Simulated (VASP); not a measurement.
# BN (P6_3mc) in VASP: G0W0 quasiparticle levels with LDA

Aim: the G0W0 quasiparticle levels of BN with LDA.

Program: VASP 6.6.1. These are calculated values, not measurements. Logs are shortened: lines on timing, memory, paths and dates and some standing lists are left out, and cuts for length are marked.

## 1. The cell of the first run

Symmetry: P6_3mc, No. 186, hexagonal system. The conventional cell has a = 2.544 Å, b = 2.544 Å, c = 4.208 Å, α = 90.00°, β = 90.00°, γ = 120.00°. B (site symmetry 3m) has 4 N at 1.56 to 1.58 Å within 2.1 Å. N (site symmetry 3m) has 4 B at 1.56 to 1.58 Å within 2.1 Å.

## 2. G0W0 quasiparticle levels, LDA

Contents of POSCAR:

```
BN
1.0
    2.5439500013      0.0000000000      0.0000000000
   -1.2719750007      2.2031253271      0.0000000000
    0.0000000000      0.0000000000      4.2078153363
B N
2 2
Direct
    0.3333333333      0.6666666667      0.0002034648
    0.6666666667      0.3333333333      0.5002034648
    0.3333333333      0.6666666667      0.3747965352
    0.6666666667      0.3333333333      0.8747965352
```

Contents of INCAR.step1:

```
SYSTEM = BN
ALGO = Normal ; EDIFF = 1E-8
ENCUT = 500 ; ISMEAR = 0
LASPH = .True. ; LCHARG = .False.
LREAL = .False. ; LWAVE = .True.
NELM = 100 ; PREC = Accurate
SIGMA = 0.01
```

Contents of INCAR.step2:

```
SYSTEM = BN
ALGO = Exact ; EDIFF = 1E-8
ENCUT = 500 ; ISMEAR = 0
ISTART = 1 ; LASPH = .True.
LCHARG = .False. ; LOPTICS = .True.
LREAL = .False. ; LWAVE = .True.
NBANDS = 69 ; NELM = 1
PREC = Accurate ; SIGMA = 0.01
```

Contents of INCAR.step3:

```
SYSTEM = BN
ALGO = EVGW0 ; EDIFF = 1E-8
ENCUT = 500 ; ENCUTGW = 200.0
ISMEAR = 0 ; ISTART = 1
LASPH = .True. ; LCHARG = .False.
LREAL = .False. ; LWAVE = .False.
NBANDS = 69 ; NBANDSGW = 16
NELMGW = 1 ; NOMEGA = 48
PREC = Accurate ; PRECFOCK = Fast
SIGMA = 0.01
```

Contents of KPOINTS:

```
k-points
0
Gamma
  6 6 2
  0 0 0
```

Potentials or basis: VASP PAW LDA potentials, release 64 (B_GW, N_GW).

Run with:

```
$ cat potpaw_LDA.64/B_GW/POTCAR potpaw_LDA.64/N_GW/POTCAR > POTCAR
$ cp INCAR.step1 INCAR
$ mpirun -np 1 vasp_std > vasp.out
$ cp INCAR.step2 INCAR
$ mpirun -np 1 vasp_std > vasp.out
$ cp INCAR.step3 INCAR
$ mpirun -np 1 vasp_std > vasp.out
```

OUTCAR:

```text
SYSTEM = BN
   EDIFF = 1E-8
   ENCUT = 500
   ENCUTGW = 200.0
   ISMEAR = 0
   ISTART = 1
   LASPH = .True.
   LREAL = .False.
   NELMGW = 1
   PREC = Accurate
   PRECFOCK = Fast

 ion  position               nearest neighbor table
   1  0.333  0.667  0.000-   4 1.56   4 1.56   4 1.56   3 1.58
   2  0.667  0.333  0.500-   3 1.56   3 1.56   3 1.56   4 1.58
   3  0.333  0.667  0.375-   2 1.56   2 1.56   2 1.56   1 1.58
   4  0.667  0.333  0.875-   1 1.56   1 1.56   1 1.56   2 1.58

  LATTYP: Found a hexagonal cell.
 ALAT       =     2.5439500013
 C/A-ratio  =     1.6540479703

  Lattice vectors:

 A1 = (   2.5439500013,   0.0000000000,   0.0000000000)
 A2 = (  -1.2719750007,   2.2031253271,   0.0000000000)
 A3 = (   0.0000000000,   0.0000000000,   4.2078153363)

Analysis of symmetry for initial positions (statically):
=====================================================================
 Subroutine PRICEL returns:
 Original cell was already a primitive cell.

 Routine SETGRP: Setting up the symmetry group for a
 hexagonal supercell.

 Subroutine GETGRP returns: Found 12 space group operations
 (whereof  6 operations were pure point group operations)
 out of a pool of 24 trial point group operations.

The static configuration has the point symmetry C_3v.
 The point group associated with its full space group is C_6v.

Analysis of symmetry for dynamics (positions and initial velocities):
=====================================================================
 Subroutine PRICEL returns:
 Original cell was already a primitive cell.

 Routine SETGRP: Setting up the symmetry group for a
 hexagonal supercell.

 Subroutine GETGRP returns: Found 12 space group operations
 (whereof  6 operations were pure point group operations)
 out of a pool of 24 trial point group operations.

The dynamic configuration has the point symmetry C_3v.
 The point group associated with its full space group is C_6v.

 Subroutine INISYM returns: Found 12 space group operations
 (whereof  6 operations are pure point group operations),
 and found     1 'primitive' translations

----------------------------------------------------------------------------------------

                                     Primitive cell

  volume of cell :      23.5833

  direct lattice vectors                    reciprocal lattice vectors
     2.543950001  0.000000000  0.000000000     0.393089487  0.226950321  0.000000000
    -1.271975001  2.203125327  0.000000000     0.000000000  0.453900642  0.000000000
     0.000000000  0.000000000  4.207815336     0.000000000  0.000000000  0.237653015

  length of vectors
     2.543950001  2.543950001  4.207815336     0.453900642  0.453900642  0.237653015

  position of ions in fractional coordinates (direct lattice)
     0.333333333  0.666666667  0.000203465
     0.666666667  0.333333333  0.500203465
     0.333333333  0.666666667  0.374796535
     0.666666667  0.333333333  0.874796535

  ion indices of the primitive-cell ions
   primitive index   ion index
                 1           1
                 2           2
                 3           3
                 4           4

----------------------------------------------------------------------------------------

 KPOINTS: k-points

Automatic generation of k-mesh.
 Grid dimensions read from file:
 generate k-points for:    6    6    2

 Generating k-lattice:

  Cartesian coordinates                     Fractional coordinates (reciprocal lattice)
     0.065514914  0.037825053  0.000000000     0.166666667  0.000000000  0.000000000
     0.000000000  0.075650107  0.000000000     0.000000000  0.166666667  0.000000000
     0.000000000  0.000000000  0.118826507     0.000000000  0.000000000  0.500000000

  Length of vectors
     0.075650107  0.075650107  0.118826507

  Shift w.r.t. Gamma in fractional coordinates (k-lattice)
     0.000000000  0.000000000  0.000000000

 Subroutine IBZKPT returns following result:
 ===========================================

 Found     14 irreducible k-points:

 Following reciprocal coordinates:
            Coordinates               Weight
  0.000000  0.000000  0.000000      1.000000
  0.166667  0.000000  0.000000      6.000000
  0.333333 -0.000000  0.000000      6.000000
  0.500000 -0.000000  0.000000      3.000000
  0.166667  0.166667  0.000000      6.000000
  0.333333  0.166667  0.000000     12.000000
  0.333333  0.333333  0.000000      2.000000
  0.000000  0.000000  0.500000      1.000000
  0.166667  0.000000  0.500000      6.000000
  0.333333 -0.000000  0.500000      6.000000
  0.500000 -0.000000  0.500000      3.000000
  0.166667  0.166667  0.500000      6.000000
  0.333333  0.166667  0.500000     12.000000
  0.333333  0.333333  0.500000      2.000000
   k-points           NKPTS =     14   k-points in BZ     NKDIM =     72   number of bands    NBANDS=     69
   number of dos      NEDOS =    301   number of ions     NIONS =      4
   total plane-waves  NPLWV =  12800
   dimension x,y,z NGX =    20 NGY =   20 NGZ =   32
   dimension x,y,z NGXF=    40 NGYF=   40 NGZF=   64
   ions per type =               2   2
   NGX,Y,Z   is equivalent  to a cutoff of  13.07, 13.07, 12.64 a.u.
   NGXF,Y,Z  is equivalent  to a cutoff of  26.14, 26.14, 25.29 a.u.
 SYSTEM =  BN
   PREC   = accura    normal or accurate (medium, high low for compatibility)
   ISTART =      1    job   : 0-new  1-cont  2-samecut
   ICHARG =      0    charge: 1-file 2-atom 10-const
   ISPIN  =      1    spin polarized calculation?
   LNONCOLLINEAR =      F non collinear calculations
   LSORBIT =      F    spin-orbit coupling
   LASPH  =      T    aspherical Exc in radial PAW
   ENCUT  =  500.0 eV  36.75 Ry    6.06 a.u.   4.64  4.64  7.67*2*pi/ulx,y,z
   NELM   =     60;   NELMIN=  2; NELMDL=  0     # of ELM steps
   EDIFF  = 0.1E-07   stopping-criterion for ELM
   LREAL  =      F    real-space projection
   EDIFFG = 0.1E-06   stopping-criterion for IOM
   NSW    =      0    number of steps for IOM
   IBRION =     -1    ionic relax: 0-MD 1-quasi-New 2-CG
   NFREE  =      0    steps in history (QN), initial steepest desc. (CG)
   ISIF   =      0    stress and relaxation
   ISYM   =      3    0-nonsym 1-usesym 2-fastsym
   POTIM  = 0.5000    time-step for ionic-motion
   TEBEG  =    0.0;   TEEND  =   0.0 temperature during run
   PSTRESS=    0.0 pullay stress
   NELECT =      16.0000    total number of electrons
   NUPDOWN=      -1.0000    fix difference up-down
   EMIN   =  10.00;   EMAX   =-10.00  energy-range for DOS
   EFERMI =   0.00;   METHOD = LEGACY
   ISMEAR =     0;   SIGMA  =   0.01  broadening in eV -4-tet -1-fermi 0-gaus
   EFERMI_NEDOS =   21; number of points for ismear=-14 and -15
   IALGO  =     38    algorithm
   IMIX   =      4    mixing-type and parameters
     AMIX     =   0.40;   BMIX     =  1.00
     AMIX_MAG =   1.60;   BMIX_MAG =  1.00
  volume/ion in A,a.u.               =       5.90        39.79
  Fermi-wavevector in a.u.,A,eV,Ry     =   1.438512  2.718393 28.154745  2.069315
  Thomas-Fermi vector in A             =   2.557470
   LORBIT       =      0    0 simple, 1 ext, 2 COOP (PROOUT), +10 PAW based schemes
   GGA     = CA    functional components
   LHFCALC =     T    Hartree Fock is set to
   PRECFOCK=fast      Normal, Fast or Accurate (Low or Medium for compatibility)
   ENCUT4O =  -1.0   cutoff for four orbital integrals eV
   NKREDX  =     1    reduce k-point grid by
   NKREDY  =     1    reduce k-point grid by
   NKREDZ  =     1    reduce k-point grid by
   AEXX    =    1.0000 exact exchange contribution
   HFSCREEN=    0.0000 screening length (either q_TF or 0.3 A-1)
   HFSCREENC=   0.0000 screening length for correlation (either q_TF or 0.3 A-1)
   ENCUTFOCK=  -1.0 apply spherical cutoff to Coloumb kernel
   IVDW    =     0    specifies the selected vdW correction
   LEPSILON=     F    determine dielectric tensor
   LRPA    =     F    only Hartree local field effects (RPA)
   LRPAFORCE           =     F    calculate RPA forces
   ENCUTGW             = 200.0    cutoff for response function in eV
   ENCUTGWSOFT         = 160.0    soft cutoff for Coulomb kernel in GW response function in eV
   ENCUTLF             =  -1.0    cutoff for local field effects
   NELMGW              =     1    number of iterations in solving QP/BSE equation
   NELMHF              =     1    number of iterations in the inner HF iteration
   NKREDLFX            =     1    NKREDLFY  =   1   NKREDLFZ  =   1
 non-spin polarized calculation
 Gauss-broadening in eV      SIGMA  =   0.01
  energy-cutoff  :      500.00
  volume of cell :       23.58
 maximum number of plane-waves:       608
 NGX is ok and might be reduce to    20
  NGX = 12; NGY = 12; NGZ = 20
   NGX =  9   NGY =  9   NGZ = 15
 maximum number of plane-waves:       162

 QP shifts <psi_nk| G(iteration)W_0 |psi_nk>: iteration 1
 for sc-GW calculations column KS-energies equals QP-energies in previous step
 and V_xc(KS)=  KS-energies - (<T + V_ion + V_H > + <T+V_H+V_ion>^1  + <V_x>^1)

 k-point   1 :       0.0000    0.0000    0.0000
  band No.  KS-energies  QP-energies   sigma(KS)   V_xc(KS)     V^pw_x(r,r')   Z            occupation Imag(sigma)

      1     -12.6173     -14.4972     -17.8533     -15.4421     -26.3802       0.7797       2.0000       1.5125
      2      -8.3916      -9.9900     -18.7966     -16.7063     -26.6118       0.7647       2.0000       0.9593
      3      -3.3154      -4.6321     -16.3946     -14.6733     -21.6652       0.7650       2.0000       0.3112
      4       5.5112       4.8130     -18.4177     -17.5611     -21.5625       0.8151       2.0000       0.0953
      5       5.5112       4.8130     -18.4177     -17.5611     -21.5625       0.8151       2.0000       0.0953
      6       7.3724       6.8526     -18.9727     -18.3402     -21.7928       0.8218       2.0000       0.0823
[... 8 lines left out ...]
     15      19.4352      21.4533     -12.5733     -15.0432      -7.0269       0.8171       0.0000      -0.1461
     16      23.6598      25.7557     -14.1857     -16.8849      -7.4056       0.7765       0.0000      -0.2716

 k-point   2 :       0.1667    0.0000    0.0000
  band No.  KS-energies  QP-energies   sigma(KS)   V_xc(KS)     V^pw_x(r,r')   Z            occupation Imag(sigma)

      1     -12.0143     -13.8346     -17.8833     -15.5396     -26.3004       0.7767       2.0000       1.4339
      2      -7.9382      -9.5058     -18.9054     -16.8356     -26.6146       0.7573       2.0000       0.8891
      3      -2.7216      -4.0188     -16.4634     -14.7801     -21.5428       0.7706       2.0000       0.2795
      4       3.1676       2.2064     -17.8202     -16.6284     -21.4522       0.8065       2.0000       0.1241
      5       4.5565       3.7760     -18.0859     -17.1280     -21.4004       0.8149       2.0000       0.1051
      6       5.6826       4.9323     -18.6944     -17.7751     -21.9174       0.8162       2.0000       0.0981
[... 8 lines left out ...]
     15      21.0146      23.1354     -12.9656     -15.6010      -7.0169       0.8047       0.0000      -0.1757
     16      22.7770      24.6399     -13.0266     -15.3579      -6.8741       0.7991       0.0000      -0.2173
[... 208 lines left out ...]
      5       2.0505       1.0507     -17.3422     -16.0977     -21.1550       0.8034       2.0000       0.1396
      6       2.0505       1.0507     -17.3422     -16.0977     -21.1550       0.8034       2.0000       0.1396
[... 8 lines left out ...]
     15      23.7795      25.8846     -13.9517     -16.6537      -7.1984       0.7791       0.0000      -0.2624
     16      23.7795      25.8846     -13.9517     -16.6537      -7.1984       0.7791       0.0000      -0.2624

 k-point  14 :       0.3333    0.3333    0.5000
  band No.  KS-energies  QP-energies   sigma(KS)   V_xc(KS)     V^pw_x(r,r')   Z            occupation Imag(sigma)

      1      -7.0697      -8.5916     -19.1888     -17.1717     -26.7077       0.7545       2.0000       0.7807
      2      -7.0697      -8.5916     -19.1888     -17.1717     -26.7077       0.7545       2.0000       0.7807
      3      -1.1552      -2.5234     -17.2423     -15.4856     -22.0984       0.7788       2.0000       0.2263
      4      -1.1552      -2.5234     -17.2423     -15.4856     -22.0984       0.7788       2.0000       0.2263
      5      -0.1768      -1.2624     -16.5173     -15.1505     -20.7425       0.7943       2.0000       0.1841
      6      -0.1768      -1.2624     -16.5173     -15.1505     -20.7425       0.7943       2.0000       0.1841
[... 8 lines left out ...]
     15      24.2447      26.3739     -14.0711     -16.8291      -7.0793       0.7720       0.0000      -0.2876
     16      24.2447      26.3739     -14.0711     -16.8291      -7.0793       0.7720       0.0000      -0.2876
```

Wall time 2.7 min (1 thread of Intel Xeon 8259CL, shared host); peak memory 0.26 GiB.

What came out:

| Property | Result |
| --- | --- |
| Quasiparticle gap | 6.69 eV |
| Least direct quasiparticle gap | 10.27 eV |
| Band gap of the starting levels on the mesh | 4.96 eV |
| Least direct gap of the starting levels on the mesh | 8.21 eV |

Caveat: the k points lie up to 0.75 Å⁻¹ apart; bands, screening cutoff and mesh are small and nothing is extrapolated, so the quasiparticle values aren't converged.
